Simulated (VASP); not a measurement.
A run of VASP 6.6.1 is set up as follows.

INCAR

```
ALGO = Normal
EDIFF = 1E-7
ENCUT = 520
GGA = CA
ISIF = 2
ISMEAR = 0
LASPH = True
LCHARG = False
LREAL = False
LWAVE = False
NBANDS = 35
NELM = 80
PREC = Accurate
SIGMA = 0.05
```

File KPOINTS:

```
k-points
0
Gamma
  6 6 8
```

File POSCAR:

```
SnO2
1.0
    4.7201335122      0.0000000000      0.0000000000
    0.0000000000      4.7206343096      0.0000000000
    0.0000000000      0.0000000000      3.1888226875
Sn O
2 4
Direct
    0.4978314689      0.4974954351      0.5000000000
    0.0021729791     -0.0025084053      0.0000000000
    0.2711082439      0.3423305625      0.0000000000
    0.7871379837      0.1762671527      0.5000000000
    0.2288752541      0.8423163582      0.5000000000
    0.7128455143      0.6762813571      0.0000000000
```

Potentials or basis: VASP PAW LDA potentials, release 64 (Sn_d, O).

Run with:

```bash
$ cat potpaw_LDA.64/Sn_d/POTCAR potpaw_LDA.64/O/POTCAR > POTCAR
$ mpirun -np 1 vasp_std > vasp.out
```

(1) Predict the largest force.

(2) Estimate the pressure.

(3) Estimate the band gap on the k mesh.

Results:

(1) 0.298 eV/Å.

(2) -0.4 GPa.

(3) 1.39 eV.

Caveat: the cell differs from its parent crystal (atoms displaced along several vibrational modes); spin-orbit coupling is left out, which moves the levels of the heavy elements.

Time and hardware: the LDA single point behind this (6 atoms in its input) took 6.5 min of wall time on one MPI rank of Intel Xeon 8259CL. The host was shared with other jobs, which can slow a run.
